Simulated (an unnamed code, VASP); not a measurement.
One calculation of PtS2, two programs

The input INCAR:

```
PREC     = Accurate       # precision mode
ENCUT    = 400            # plane-wave cutoff, eV
EDIFF    = 1E-6           # SCF threshold, eV
ISMEAR   = 0              # smearing method
SIGMA    = 0.05           # smearing width, eV
LREAL    = False          # projectors in reciprocal space
LASPH    = True           # aspherical terms in the spheres
NELM     = 120            # most SCF steps
ALGO     = Normal         # electronic algorithm
ISIF     = 2              # what is computed and relaxed
LWAVE    = False          # write WAVECAR
LCHARG   = False          # write CHGCAR
LDIPOL   = True         
IDIPOL   = 3            
DIPOL    = 0.5 0.5 0.395
GGA      = PE             # functional
IVDW     = 12             # dispersion correction
NBANDS   = 31             # bands
GGA_COMPAT= False        
NELMDL   = -8
```

Contents of KPOINTS:

```
Automatic mesh
0
Gamma
  9 9 1
```

File POSCAR:

```
PtS2
1.0
    3.5412332590      0.0000000000      0.0000000000
   -1.7706166295      3.0667979630      0.0000000000
    0.0000000000      0.0000000000     22.4677897728
Pt S
2 4
Direct
    0.0000000000      0.0000000000      0.2555635201
    0.3333333333      0.6666666667      0.5348030425
    0.3333333333      0.6666666667      0.3108403166
    0.6666666667      0.3333333333      0.2002867236
    0.6666666667      1.3333333333      0.5900798390
    1.0000000000      1.0000000000      0.4795262460
```

Input for the unnamed code:

```yaml
crystal:
  lattice:
    - [3.541233259, 0.0, 0.0]
    - [-1.7706166295, 3.066797963, 0.0]
    - [0.0, 0.0, 22.4677897728]
  atoms:
    - { symbol: Pt, position: [0.0, 0.0, 0.2555635201] }
    - { symbol: S, position: [0.3333333333, 0.6666666667, 0.3108403166] }
    - { symbol: S, position: [0.6666666667, 0.3333333333, 0.2002867236] }
    - { symbol: Pt, position: [0.3333333333, 0.6666666667, 0.5348030425] }
    - { symbol: S, position: [0.6666666667, 1.3333333333, 0.590079839] }
    - { symbol: S, position: [1.0, 1.0, 0.479526246] }
basis:
  ecutwfc: 420
kpoints:
  mp_grid: { grid: [9, 9, 1] }
hamiltonian:
  xc: pbe
  dispersion: d3bj
scf:
  occupations: { method: gaussian, width: 0.05 }
output:
  forces: true
  eigenvalues: true
efield:
  axis: 3
  dipole_correction: true
  ramp_width: 0.04
```

Alike in both runs: task single point; functional PBE; dispersion D3(BJ); k mesh 9 × 9 × 1; occupations gaussian, width 0.05 eV; no spin polarisation.

|  | VASP | unnamed code |
| --- | --- | --- |
| version | VASP 6.6.1 | unnamed code |
| potentials or method | VASP PAW PBE potentials, release 64 (Pt, S), cutoff 400 eV | scalar-relativistic, plane waves, PAW |
| valence electrons in the cell | 44 | 60 |

|  | VASP | unnamed code | unnamed code less VASP |
| --- | --- | --- | --- |
| gap on the k mesh at the Fermi level (eV) | 1.61 | 1.61 | -0.004 |
| least direct gap on the mesh (eV) | 1.70 | 1.70 | -0.004 |
| rms of the force components (eV/Å) | 0.024 | 0.028 | +0.0037 |

VASP's potentials hold 44 valence electrons a cell and the unnamed code's 60, so a difference there can come from the potentials and not from the codes.

Spin-orbit coupling is off throughout.

Run times:

|  | unnamed code | VASP |
| --- | --- | --- |
| wall time | 5.4 s | not given |
| run on | 4 threads | 1 core |
| processor | Arm Neoverse N1 | Intel Xeon Platinum 8488C (Sapphire Rapids) |
| launch command | `dft run input.yaml --threads 4 --pin off --max-ram 12288MiB --backend cpu --events-out ev --progress --plain --runs-dir out` | `mpirun -np 1 vasp_std > vasp.out` |

Each time is that of a single run on a shared host, so it is rough. A run may also have computed things that aren't shown. The unnamed code was a development build. These times show the scale of the cost.
